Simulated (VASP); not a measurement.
# Fe (P6_3/mmc) in VASP: single point with LDA

Aim: the single point of Fe with LDA.

Program: VASP 6.6.1. These are calculated values, not measurements. Logs are shortened: lines on timing, memory, paths and dates and some standing lists are left out, and cuts for length are marked.

## 1. The cell of the first run

It takes space group P6_3/mmc (No. 194, hexagonal). The conventional cell has a = 2.408 Å, b = 2.408 Å, c = 3.803 Å, α = 90.00°, β = 90.00°, γ = 120.00°. Within 3.1 Å of Fe (site symmetry -6m2) lie 12 Fe at 2.36 to 2.41 Å.

This isn't the form of Fe at room conditions, which is bcc.

## 2. Single point, LDA, collinear spin, ferromagnetic start

The input, INCAR:

```
SYSTEM = Fe
PREC     = Accurate       ! precision mode
ENCUT    = 520            ! plane-wave cutoff, eV
EDIFF    = 1E-6           ! SCF threshold, eV
ISMEAR   = -1             ! smearing method
SIGMA    = 0.05           ! smearing width, eV
LREAL    = .FALSE.        ! projectors in reciprocal space
LASPH    = .TRUE.         ! aspherical terms in the spheres
NELM     = 150            ! most SCF steps
ALGO     = Normal         ! electronic algorithm
ISIF     = 2              ! what is computed and relaxed
LWAVE    = .FALSE.        ! write WAVECAR
LCHARG   = .FALSE.        ! write CHGCAR
ISPIN    = 2              ! spin polarisation
MAGMOM   = 2.5 2.5 2.5 2.5 ! initial moments
LORBIT   = 11             ! projections on sites
LMAXMIX  = 4              ! l up to which the mixer works
NBANDS   = 28             ! bands
```

The input, KPOINTS:

```
regular mesh
0
G
  8 9 14
  0 0 0
```

The input, POSCAR:

```
Fe
1.0
    0.0000000000      4.1699572726      0.0000000000
    0.0000000000      0.0000000000      3.8034093599
    2.4075259538      0.0000000000      0.0000000000
Fe
4
Direct
    0.3333333330      0.2500000000      0.0000000000
    0.8333333330      0.2500000000      0.5000000000
    0.1666666670      0.7500000000      0.5000000000
    0.6666666670      0.7500000000      0.0000000000
```

Potentials or basis: VASP PAW LDA potentials, release 64 (Fe).

Started as:

```sh
$ cat potpaw_LDA.64/Fe/POTCAR > POTCAR
$ mpirun -np 1 vasp_std > vasp.out
```

OUTCAR:

```text
SYSTEM = Fe
   PREC = Accurate
   ENCUT = 520
   EDIFF = 1E-6
   ISMEAR = -1
   LREAL = .FALSE.
   LASPH = .TRUE.
   NELM = 150
   ISIF = 2
   ISPIN = 2
   LORBIT = 11

 ion  position               nearest neighbor table
   1  0.333  0.250  0.000-   3 2.36   3 2.36   3 2.36   3 2.36   4 2.36   4 2.36   2 2.41   2 2.41
                             2 2.41   2 2.41
   2  0.833  0.250  0.500-   4 2.36   4 2.36   4 2.36   4 2.36   3 2.36   3 2.36   1 2.41   1 2.41
                             1 2.41   1 2.41
   3  0.167  0.750  0.500-   1 2.36   1 2.36   1 2.36   1 2.36   2 2.36   2 2.36   4 2.41   4 2.41
                             4 2.41   4 2.41
   4  0.667  0.750  0.000-   2 2.36   2 2.36   2 2.36   2 2.36   1 2.36   1 2.36   3 2.41   3 2.41
                             3 2.41   3 2.41

  LATTYP: Found a simple orthorhombic cell.
 ALAT       =     2.4075259538
 B/A-ratio  =     1.5797999411
 C/A-ratio  =     1.7320508076

  Lattice vectors:

 A1 = (  -2.4075259538,   0.0000000000,   0.0000000000)
 A2 = (   0.0000000000,   0.0000000000,   3.8034093599)
 A3 = (   0.0000000000,   4.1699572726,   0.0000000000)

Analysis of symmetry for initial positions (statically):
=====================================================================
 Subroutine PRICEL returns following result:

  LATTYP: Found a hexagonal cell.
 ALAT       =     2.4075259538
 C/A-ratio  =     1.5797999410
[... 12 lines left out ...]
 Subroutine GETGRP returns: Found  8 space group operations
 (whereof  4 operations were pure point group operations)
 out of a pool of  8 trial point group operations.

The static configuration has the point symmetry C_2h.
 The point group associated with its full space group is D_2h.

Analysis of symmetry for dynamics (positions and initial velocities):
=====================================================================
 Subroutine PRICEL returns following result:

  LATTYP: Found a hexagonal cell.
 ALAT       =     2.4075259538
 C/A-ratio  =     1.5797999410
[... 12 lines left out ...]
 Subroutine GETGRP returns: Found  8 space group operations
 (whereof  4 operations were pure point group operations)
 out of a pool of  8 trial point group operations.

The dynamic configuration has the point symmetry C_2h.
 The point group associated with its full space group is D_2h.

Analysis of structural, dynamic, and magnetic symmetry:
=====================================================================
 Subroutine PRICEL returns following result:

  LATTYP: Found a hexagonal cell.
 ALAT       =     2.4075259538
 C/A-ratio  =     1.5797999410
[... 12 lines left out ...]
 Subroutine GETGRP returns: Found  8 space group operations
 (whereof  4 operations were pure point group operations)
 out of a pool of  8 trial point group operations.

The overall configuration has the point symmetry C_2h.
 The point group associated with its full space group is D_2h.

 Subroutine INISYM returns: Found  8 space group operations
 (whereof  4 operations are pure point group operations),
 and found     2 'primitive' translations

----------------------------------------------------------------------------------------

                                     Primitive cell

  volume of cell :      19.0917

  direct lattice vectors                    reciprocal lattice vectors
     1.203762977 -2.084978636  0.000000000     0.415364162 -0.239810611  0.000000000
     1.203762977  2.084978636  0.000000000     0.415364162  0.239810611  0.000000000
     0.000000000  0.000000000  3.803409360     0.000000000  0.000000000  0.262922001

  length of vectors
     2.407525954  2.407525954  3.803409360     0.479621221  0.479621221  0.262922001

  position of ions in fractional coordinates (direct lattice)
     0.666666667  0.333333333  0.250000000
     0.333333333  0.666666667  0.750000000

  ion indices of the primitive-cell ions
   primitive index   ion index
                 1           1
                 2           4

----------------------------------------------------------------------------------------

 KPOINTS: regular mesh

Automatic generation of k-mesh.
 Grid dimensions read from file:
 generate k-points for:    8    9   14

 Generating k-lattice:

  Cartesian coordinates                     Fractional coordinates (reciprocal lattice)
     0.000000000  0.029976326  0.000000000     0.125000000  0.000000000  0.000000000
     0.000000000  0.000000000  0.029213556     0.000000000  0.111111111  0.000000000
     0.029668869  0.000000000  0.000000000     0.000000000  0.000000000  0.071428571

  Length of vectors
     0.029976326  0.029213556  0.029668869

  Shift w.r.t. Gamma in fractional coordinates (k-lattice)
     0.000000000  0.000000000  0.000000000

 Subroutine IBZKPT returns following result:
 ===========================================

 Found    200 irreducible k-points:

 Following reciprocal coordinates:
            Coordinates               Weight
  0.000000  0.000000  0.000000      1.000000
  0.125000  0.000000  0.000000      2.000000
  0.250000  0.000000  0.000000      2.000000
  0.375000  0.000000  0.000000      2.000000
  0.500000  0.000000  0.000000      1.000000
  0.000000  0.111111  0.000000      2.000000
[... 16 lines left out ...]
  0.250000  0.444444  0.000000      4.000000
  0.375000  0.444444  0.000000      4.000000
 [... further k-points ...]
   k-points           NKPTS =    200   k-points in BZ     NKDIM =    200   number of bands    NBANDS=     28
   number of dos      NEDOS =    301   number of ions     NIONS =      4
   total plane-waves  NPLWV =  16128
   dimension x,y,z NGX =    32 NGY =   28 NGZ =   18
   dimension x,y,z NGXF=    64 NGYF=   56 NGZF=   36
   ions per type =               4
   NGX,Y,Z   is equivalent  to a cutoff of  12.76, 12.24, 12.43 a.u.
   NGXF,Y,Z  is equivalent  to a cutoff of  25.52, 24.48, 24.86 a.u.
 SYSTEM =  Fe
   PREC   = accura    normal or accurate (medium, high low for compatibility)
   ISTART =      0    job   : 0-new  1-cont  2-samecut
   ICHARG =      2    charge: 1-file 2-atom 10-const
   ISPIN  =      2    spin polarized calculation?
   LNONCOLLINEAR =      F non collinear calculations
   LSORBIT =      F    spin-orbit coupling
   LASPH  =      T    aspherical Exc in radial PAW
   ENCUT  =  520.0 eV  38.22 Ry    6.18 a.u.   7.75  7.07  4.48*2*pi/ulx,y,z
   NELM   =    150;   NELMIN=  2; NELMDL= -5     # of ELM steps
   EDIFF  = 0.1E-05   stopping-criterion for ELM
   LREAL  =      F    real-space projection
   EDIFFG = 0.1E-04   stopping-criterion for IOM
   NSW    =      0    number of steps for IOM
   IBRION =     -1    ionic relax: 0-MD 1-quasi-New 2-CG
   NFREE  =      0    steps in history (QN), initial steepest desc. (CG)
   ISIF   =      2    stress and relaxation
   ISYM   =      2    0-nonsym 1-usesym 2-fastsym
   POTIM  = 0.5000    time-step for ionic-motion
   TEBEG  =    0.0;   TEEND  =   0.0 temperature during run
   PSTRESS=    0.0 pullay stress
   NELECT =      32.0000    total number of electrons
   NUPDOWN=      -1.0000    fix difference up-down
   EMIN   =  10.00;   EMAX   =-10.00  energy-range for DOS
   EFERMI =   0.00;   METHOD = LEGACY
   ISMEAR =    -1;   SIGMA  =   0.05  broadening in eV -4-tet -1-fermi 0-gaus
   EFERMI_NEDOS =   21; number of points for ismear=-14 and -15
   IALGO  =     38    algorithm
   IMIX   =      4    mixing-type and parameters
     AMIX     =   0.40;   BMIX     =  1.00
     AMIX_MAG =   1.60;   BMIX_MAG =  1.00
  volume/ion in A,a.u.               =       9.55        64.42
  Fermi-wavevector in a.u.,A,eV,Ry     =   1.543475  2.916745 32.413365  2.382315
  Thomas-Fermi vector in A             =   2.649133
   LORBIT       =     11    0 simple, 1 ext, 2 COOP (PROOUT), +10 PAW based schemes
   GGA     = CA    functional components
   LHFCALC =     F    Hartree Fock is set to
   AEXX    =    0.0000 exact exchange contribution
   IVDW    =     0    specifies the selected vdW correction
   LEPSILON=     F    determine dielectric tensor
   LRPA    =     F    only Hartree local field effects (RPA)
 spin polarized calculation
  energy-cutoff  :      520.00
  volume of cell :       38.18
 maximum number of plane-waves:      1045
 NGX is ok and might be reduce to    32

 number of electron      32.0000006 magnetization      -0.0074389

 number of electron      32.0000006 magnetization       0.0005195

 Free energy of the ion-electron system (eV)
  ---------------------------------------------------
  ext. energy  EPLUGINS =         0.00000000
  ---------------------------------------------------
  free energy    TOTEN  =       -37.66628777 eV

  energy without entropy =      -37.62757342  energy(sigma->0) =      -37.64693059

 E-fermi :   7.5362     XC(G=0): -14.4567

 val. band max:        7.5325834109   @ k =   0.2500   0.3333   0.5000
 cond. band min:       7.5400447258   @ k =   0.2500   0.2222   0.3571
 fundamental gap:      0.0074613150
 Fermi energy:         7.5361535371

 spin component 1

 k-point     1 :       0.0000    0.0000    0.0000
  band No.  band energies     occupation
      1      -1.6983      1.00000
      2       2.1908      1.00000
      3       2.5601      1.00000
      4       2.7708      1.00000
      5       2.9863      1.00000
      6       5.3732      1.00000
[... 733 lines left out ...]
     27      24.9412      0.00000
     28      26.5806      0.00000

 [... further k-points ...]

 spin component 2

 k-point     1 :       0.0000    0.0000    0.0000
  band No.  band energies     occupation
      1      -1.6983      1.00000
      2       2.1908      1.00000
      3       2.5601      1.00000
      4       2.7709      1.00000
      5       2.9864      1.00000
      6       5.3732      1.00000
[... 733 lines left out ...]
     27      24.9412      0.00000
     28      26.5853      0.00000

 [... further k-points ...]

------------------------ aborting loop because EDIFF is reached ----------------------------------------

  FORCE on cell =-STRESS in cart. coord.  units (eV):
  Direction    XX          YY          ZZ          XY          YZ          ZX
  --------------------------------------------------------------------------------------
  -------------------------------------------------------------------------------------
  Total       -0.0823856     -0.0725370     -0.1004100      0.0000000      0.0000000      0.0000000
  in kB       -3.4568971     -3.0436500     -4.2132003      0.0000000      0.0000000      0.0000000
  external PRESSURE =      -3.5712491 kB  Pullay stress =       0.0000000 kB

 VOLUME and BASIS-vectors are now :
 -----------------------------------------------------------------------------
  energy-cutoff  :      520.00
  volume of cell :       38.18
      direct lattice vectors                 reciprocal lattice vectors
     0.000000000  4.169957273  0.000000000     0.000000000  0.239810611  0.000000000
     0.000000000  0.000000000  3.803409360     0.000000000  0.000000000  0.262922001
     2.407525954  0.000000000  0.000000000     0.415364162  0.000000000  0.000000000

 POSITION                                       TOTAL-FORCE (eV/Angst)
 -----------------------------------------------------------------------------------
      0.00000      1.38999      0.95085        -0.000000      0.007261      0.000000
      1.20376      3.47496      0.95085         0.000000      0.007261      0.000000
      1.20376      0.69499      2.85256         0.000000     -0.007261     -0.000000
      0.00000      2.77997      2.85256         0.000000     -0.007261      0.000000
 -----------------------------------------------------------------------------------
    total drift:                               -0.000000      0.000000      0.000000

  FREE ENERGIE OF THE ION-ELECTRON SYSTEM (eV)
  ---------------------------------------------------
  free  energy   TOTEN  =       -37.6662877679 eV

  energy  without entropy=      -37.6275734187  energy(sigma->0) =      -37.64693059

 total charge

# of ion       s       p       d       tot
------------------------------------------
    1        0.570   0.702   6.422   7.694
    2        0.570   0.702   6.422   7.694
    3        0.570   0.702   6.422   7.694
    4        0.570   0.702   6.422   7.694
--------------------------------------------------
tot          2.281   2.807  25.688  30.776

 magnetization (x)

# of ion       s       p       d       tot
------------------------------------------
    1       -0.000  -0.000   0.000   0.000
    2       -0.000  -0.000   0.000   0.000
    3       -0.000  -0.000   0.000   0.000
    4       -0.000  -0.000   0.000   0.000
--------------------------------------------------
tot         -0.000  -0.000   0.000   0.000
```

Run time: 3.9 min. Hardware: 1 thread of Intel Xeon 8481C, shared host; peak memory 0.36 GiB.

What came out:

```
Free energy                                           : -37.6663 eV
Pressure                                              : -0.4 GPa
Largest force                                         : 0.007 eV/Å
Band gap on the k mesh                                : zero (filled and empty bands overlap)
Net moment                                            : 0.00 μB per cell
Valence electrons inside the program's atomic spheres : Fe 7.69
```

Forces in eV/Å, atoms in the order of the input:
```
Fe   0.000  0.007  0.000
Fe   0.000  0.007  0.000
Fe   0.000 -0.007  0.000
Fe   0.000 -0.007  0.000
```

Caveat: the moments typed at the start vanished in this run.
